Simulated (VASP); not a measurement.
# Al2Au (Fm-3m) in VASP: single point with PBE

Aim: the single point of Al2Au with PBE.

Everything below comes from runs of VASP 6.6.1. Logs are shortened: lines on timing, memory, paths and dates and some standing lists are left out, and cuts for length are marked.

## (1) The cell of the first run

It takes space group Fm-3m (No. 225, cubic). The conventional cell has a = 6.068 Å, b = 6.068 Å, c = 6.068 Å, α = 90.00°, β = 90.00°, γ = 90.00°. Within 3.5 Å of Au (site symmetry m-3m) lie 8 Al at 2.63 Å. Within 3.5 Å of Al (site symmetry -43m) lie 4 Au at 2.63 Å and 6 Al at 3.03 Å.

## (2) Single point, PBE, non-collinear spin, zero start, spin-orbit coupling

Input file INCAR:

```
SYSTEM = Al2Au
PREC = Accurate
ENCUT = 520
EDIFF = 1E-6
ISMEAR = -1
SIGMA = 0.1219
LREAL = .FALSE.
LASPH = .TRUE.
NELM = 150
ALGO = Normal
ISIF = 2
LWAVE = .FALSE.
LCHARG = .FALSE.
MAGMOM = 0 0 0 0 0 0 0 0 0
LORBIT = 11
LSORBIT = .TRUE.
GGA_COMPAT = .FALSE.
LORBMOM = .TRUE.
LMAXMIX = 4
GGA = PE
NBANDS = 30
```

Input file KPOINTS:

```
regular mesh
0
G
  10 10 10
  0 0 0
```

Input file POSCAR:

```
Al2Au
1.0
    0.0000000000      3.0337952900      3.0337952900
    3.0337952900      0.0000000000      3.0337952900
    3.0337952900      3.0337952900      0.0000000000
Au Al
1 2
Direct
    0.0000000000      0.0000000000      0.0000000000
    0.2500000000      0.2500000000      0.2500000000
    0.7500000000      0.7500000000      0.7500000000
```

Potentials or basis: VASP PAW PBE potentials, release 64 (Au, Al).

Started as:

```sh
$ cat potpaw_PBE.64/Au/POTCAR potpaw_PBE.64/Al/POTCAR > POTCAR
$ mpirun -np 1 vasp_ncl > vasp.out
```

OUTCAR:

```text
SYSTEM = Al2Au
   PREC = Accurate
   ENCUT = 520
   EDIFF = 1E-6
   ISMEAR = -1
   LREAL = .FALSE.
   LASPH = .TRUE.
   NELM = 150
   ISIF = 2
   LORBIT = 11
   LSORBIT = .TRUE.
   GGA = PE

 ion  position               nearest neighbor table
   1  0.000  0.000  0.000-   3 2.63   2 2.63   3 2.63   2 2.63   3 2.63   3 2.63   2 2.63   2 2.63

   2  0.250  0.250  0.250-   1 2.63   1 2.63   1 2.63   1 2.63   3 3.03   3 3.03   3 3.03   3 3.03
                             3 3.03   3 3.03
   3  0.750  0.750  0.750-   1 2.63   1 2.63   1 2.63   1 2.63   2 3.03   2 3.03   2 3.03   2 3.03
                             2 3.03   2 3.03

  LATTYP: Found a face centered cubic cell.
 ALAT       =     6.0675905800

  Lattice vectors:

 A1 = (   0.0000000000,   3.0337952900,   3.0337952900)
 A2 = (   3.0337952900,   0.0000000000,   3.0337952900)
 A3 = (   3.0337952900,   3.0337952900,   0.0000000000)

Analysis of symmetry for initial positions (statically):
=====================================================================
 Subroutine PRICEL returns:
 Original cell was already a primitive cell.

 Routine SETGRP: Setting up the symmetry group for a
 face centered cubic supercell.

 Subroutine GETGRP returns: Found 48 space group operations
 (whereof 48 operations were pure point group operations)
 out of a pool of 48 trial point group operations.

The static configuration has the point symmetry O_h .

Analysis of symmetry for dynamics (positions and initial velocities):
=====================================================================
 Subroutine PRICEL returns:
 Original cell was already a primitive cell.

 Routine SETGRP: Setting up the symmetry group for a
 face centered cubic supercell.

 Subroutine GETGRP returns: Found 48 space group operations
 (whereof 48 operations were pure point group operations)
 out of a pool of 48 trial point group operations.

The dynamic configuration has the point symmetry O_h .

Analysis of structural, dynamic, and magnetic symmetry:
=====================================================================
 Subroutine PRICEL returns:
 Original cell was already a primitive cell.

 Routine SETGRP: Setting up the symmetry group for a
 face centered cubic supercell.

 Subroutine GETGRP returns: Found 48 space group operations
 (whereof 48 operations were pure point group operations)
 out of a pool of 48 trial point group operations.

The overall configuration has the point symmetry O_h .

 Subroutine INISYM returns: Found 48 space group operations
 (whereof 48 operations are pure point group operations),
 and found     1 'primitive' translations

----------------------------------------------------------------------------------------

                                     Primitive cell

  volume of cell :      55.8456

  direct lattice vectors                    reciprocal lattice vectors
     0.000000000  3.033795290  3.033795290    -0.164810065  0.164810065  0.164810065
     3.033795290  0.000000000  3.033795290     0.164810065 -0.164810065  0.164810065
     3.033795290  3.033795290  0.000000000     0.164810065  0.164810065 -0.164810065

  length of vectors
     4.290434445  4.290434445  4.290434445     0.285459407  0.285459407  0.285459407

  position of ions in fractional coordinates (direct lattice)
     0.000000000  0.000000000  0.000000000
     0.250000000  0.250000000  0.250000000
     0.750000000  0.750000000  0.750000000

  ion indices of the primitive-cell ions
   primitive index   ion index
                 1           1
                 2           2
                 3           3

----------------------------------------------------------------------------------------

 KPOINTS: regular mesh

Automatic generation of k-mesh.
 Grid dimensions read from file:
 generate k-points for:   10   10   10

 Generating k-lattice:

  Cartesian coordinates                     Fractional coordinates (reciprocal lattice)
    -0.016481007  0.016481007  0.016481007     0.100000000  0.000000000  0.000000000
     0.016481007 -0.016481007  0.016481007     0.000000000  0.100000000  0.000000000
     0.016481007  0.016481007 -0.016481007     0.000000000  0.000000000  0.100000000

  Length of vectors
     0.028545941  0.028545941  0.028545941

  Shift w.r.t. Gamma in fractional coordinates (k-lattice)
     0.000000000  0.000000000  0.000000000

 Subroutine IBZKPT returns following result:
 ===========================================

 Found     47 irreducible k-points:

[... 49 lines left out ...]
   IBRION =     -1    ionic relax: 0-MD 1-quasi-New 2-CG
   NFREE  =      0    steps in history (QN), initial steepest desc. (CG)
   ISIF   =      2    stress and relaxation
   ISYM   =      2    0-nonsym 1-usesym 2-fastsym
   POTIM  = 0.5000    time-step for ionic-motion
   TEBEG  =    0.0;   TEEND  =   0.0 temperature during run
   PSTRESS=    0.0 pullay stress
   NELECT =      17.0000    total number of electrons
   NUPDOWN=      -1.0000    fix difference up-down
   EMIN   =  10.00;   EMAX   =-10.00  energy-range for DOS
   EFERMI =   0.00;   METHOD = LEGACY
   ISMEAR =    -1;   SIGMA  =   0.12  broadening in eV -4-tet -1-fermi 0-gaus
   EFERMI_NEDOS =   21; number of points for ismear=-14 and -15
   IALGO  =     38    algorithm
   IMIX   =      4    mixing-type and parameters
     AMIX     =   0.40;   BMIX     =  1.00
     AMIX_MAG =   1.60;   BMIX_MAG =  1.00
  volume/ion in A,a.u.               =      18.62       125.62
  Fermi-wavevector in a.u.,A,eV,Ry     =   1.101273  2.081104 16.501166  1.212802
  Thomas-Fermi vector in A             =   2.237697
   LORBIT       =     11    0 simple, 1 ext, 2 COOP (PROOUT), +10 PAW based schemes
   GGA     = PE    functional components
   LHFCALC =     F    Hartree Fock is set to
   AEXX    =    0.0000 exact exchange contribution
   IVDW    =     0    specifies the selected vdW correction
   LEPSILON=     F    determine dielectric tensor
   LRPA    =     F    only Hartree local field effects (RPA)
  energy-cutoff  :      520.00
  volume of cell :       55.85
 maximum number of plane-waves:      3048
   NGX = 15   NGY = 15   NGZ = 15

 number of electron      17.0000000 magnetization       0.0000000      0.0000000      0.0000000

 number of electron      17.0000002 magnetization      -0.0000000     -0.0000000     -0.0000000

 number of electron      17.0000002 magnetization       0.0000000     -0.0000000      0.0000000

 number of electron      17.0000002 magnetization       0.0000000     -0.0000000     -0.0000000

 Free energy of the ion-electron system (eV)
  ---------------------------------------------------
  ext. energy  EPLUGINS =         0.00000000
  ---------------------------------------------------
  free energy    TOTEN  =       -12.41207341 eV

  energy without entropy =      -12.37105421  energy(sigma->0) =      -12.39156381

 E-fermi :   7.4004     XC(G=0): -10.3808

 val. band max:        7.3340850072   @ k =   0.3000   0.2000   0.0000
 cond. band min:       7.4673961012   @ k =  -0.1000   0.1000   0.0000
 fundamental gap:      0.1333110940
 Fermi energy:         7.4004290553

 k-point     1 :       0.0000    0.0000    0.0000
  band No.  band energies     occupation
      1      -2.8934      1.00000
      2      -2.8934      1.00000
      3       0.4304      1.00000
      4       0.4304      1.00000
      5       0.4304      1.00000
      6       0.4304      1.00000
[... 757 lines left out ...]
     28      15.2841      0.00000
     29      16.3035      0.00000

 [... further k-points ...]

 [bands above 29 left out]

------------------------ aborting loop because EDIFF is reached ----------------------------------------

  FORCE on cell =-STRESS in cart. coord.  units (eV):
  Direction    XX          YY          ZZ          XY          YZ          ZX
  --------------------------------------------------------------------------------------
  -------------------------------------------------------------------------------------
  Total       -0.3826546     -0.3826546     -0.3826546      0.0000000      0.0000000      0.0000000
  in kB      -10.9781387    -10.9781387    -10.9781387      0.0000000      0.0000000      0.0000000
  external PRESSURE =     -10.9781387 kB  Pullay stress =       0.0000000 kB

 VOLUME and BASIS-vectors are now :
 -----------------------------------------------------------------------------
  energy-cutoff  :      520.00
  volume of cell :       55.85
      direct lattice vectors                 reciprocal lattice vectors
     0.000000000  3.033795290  3.033795290    -0.164810065  0.164810065  0.164810065
     3.033795290  0.000000000  3.033795290     0.164810065 -0.164810065  0.164810065
     3.033795290  3.033795290  0.000000000     0.164810065  0.164810065 -0.164810065

 POSITION                                       TOTAL-FORCE (eV/Angst)
 -----------------------------------------------------------------------------------
      0.00000      0.00000      0.00000        -0.000000     -0.000000     -0.000000
      1.51690      1.51690      1.51690        -0.000000     -0.000000     -0.000000
      4.55069      4.55069      4.55069         0.000000      0.000000      0.000000
 -----------------------------------------------------------------------------------
    total drift:                                0.000000     -0.000000     -0.000000

  FREE ENERGIE OF THE ION-ELECTRON SYSTEM (eV)
  ---------------------------------------------------
  free  energy   TOTEN  =       -12.4120734076 eV

  energy  without entropy=      -12.3710542128  energy(sigma->0) =      -12.39156381

 orbital moment (x)

 # of ion     p       d       tot
 ----------------------------------------
  1         0.000   0.000   0.000
  2        -0.000   0.000  -0.000
  3        -0.000   0.000  -0.000
 ----------------------------------------
           -0.000   0.000  -0.000

 orbital moment (y)

 # of ion     p       d       tot
 ----------------------------------------
  1         0.000  -0.000  -0.000
  2         0.000   0.000   0.000
  3         0.000   0.000   0.000
 ----------------------------------------
            0.000  -0.000   0.000

 orbital moment (z)

 # of ion     p       d       tot
 ----------------------------------------
  1         0.000  -0.000  -0.000
  2         0.000   0.000   0.000
  3         0.000   0.000   0.000
 ----------------------------------------
            0.000  -0.000  -0.000

 Spin-Orbit-Coupling matrix elements

 Ion:    1  E_soc:     -0.7493196
 l=   1
     0.0000000    -0.0567092    -0.0567092
    -0.0567092     0.0000000    -0.0567092
    -0.0567092    -0.0567092     0.0000000
 l=   2
     0.0000000    -0.0140422     0.0000000    -0.0140422    -0.0541352
    -0.0140422     0.0000000    -0.0406014    -0.0140422    -0.0135338
     0.0000000    -0.0406014     0.0000000    -0.0406014     0.0000000
    -0.0140422    -0.0140422    -0.0406014     0.0000000    -0.0135338
    -0.0541352    -0.0135338     0.0000000    -0.0135338     0.0000000
 l=   3
     0.0000000     0.0000000     0.0000000     0.0000000     0.0000000     0.0000000     0.0000000
     0.0000000     0.0000000     0.0000000     0.0000000     0.0000000     0.0000000     0.0000000
     0.0000000     0.0000000     0.0000000     0.0000000     0.0000000     0.0000000     0.0000000
     0.0000000     0.0000000     0.0000000     0.0000000     0.0000000     0.0000000     0.0000000
[... 29 lines left out ...]
 l=   2
     0.0000000     0.0000000     0.0000000     0.0000000     0.0000000
     0.0000000     0.0000000     0.0000000     0.0000000     0.0000000
     0.0000000     0.0000000     0.0000000     0.0000000     0.0000000
     0.0000000     0.0000000     0.0000000     0.0000000     0.0000000
     0.0000000     0.0000000     0.0000000     0.0000000     0.0000000
 l=   3
     0.0000000     0.0000000     0.0000000     0.0000000     0.0000000     0.0000000     0.0000000
     0.0000000     0.0000000     0.0000000     0.0000000     0.0000000     0.0000000     0.0000000
     0.0000000     0.0000000     0.0000000     0.0000000     0.0000000     0.0000000     0.0000000
     0.0000000     0.0000000     0.0000000     0.0000000     0.0000000     0.0000000     0.0000000
     0.0000000     0.0000000     0.0000000     0.0000000     0.0000000     0.0000000     0.0000000
     0.0000000     0.0000000     0.0000000     0.0000000     0.0000000     0.0000000     0.0000000
     0.0000000     0.0000000     0.0000000     0.0000000     0.0000000     0.0000000     0.0000000

 total charge

# of ion       s       p       d       tot
------------------------------------------
    1        0.742   0.686   8.527   9.955
    2        0.395   0.343   0.000   0.738
    3        0.395   0.343   0.000   0.738
--------------------------------------------------
tot          1.532   1.372   8.527  11.431

 magnetization (x)

# of ion       s       p       d       tot
------------------------------------------
    1        0.000   0.000   0.000   0.000
    2       -0.000   0.000   0.000  -0.000
    3       -0.000   0.000   0.000  -0.000
--------------------------------------------------
tot         -0.000   0.000   0.000  -0.000

 magnetization (y)

# of ion       s       p       d       tot
------------------------------------------
    1        0.000   0.000   0.000   0.000
    2        0.000   0.000   0.000   0.000
    3        0.000  -0.000   0.000  -0.000
--------------------------------------------------
tot          0.000  -0.000   0.000  -0.000

 magnetization (z)

# of ion       s       p       d       tot
------------------------------------------
    1       -0.000  -0.000   0.000  -0.000
    2       -0.000   0.000   0.000  -0.000
    3       -0.000   0.000   0.000  -0.000
--------------------------------------------------
tot         -0.000   0.000   0.000  -0.000
```

Run time: 2.1 min. Hardware: 1 thread of Intel Xeon (Emerald Rapids), shared host; peak memory 0.37 GiB.

Results:

| Property | Result |
| --- | --- |
| Free energy | -12.4121 eV |
| Pressure | -1.1 GPa |
| Net moment | 0.00 μB per cell |
| Valence electrons inside the program's atomic spheres | Au 9.96; Al 0.74 |

Moments on the atoms (μB; x, y, z):
```
Au  0.00 0.00 0.00
Al  0.00 0.00 0.00
Al  0.00 0.00 0.00
```
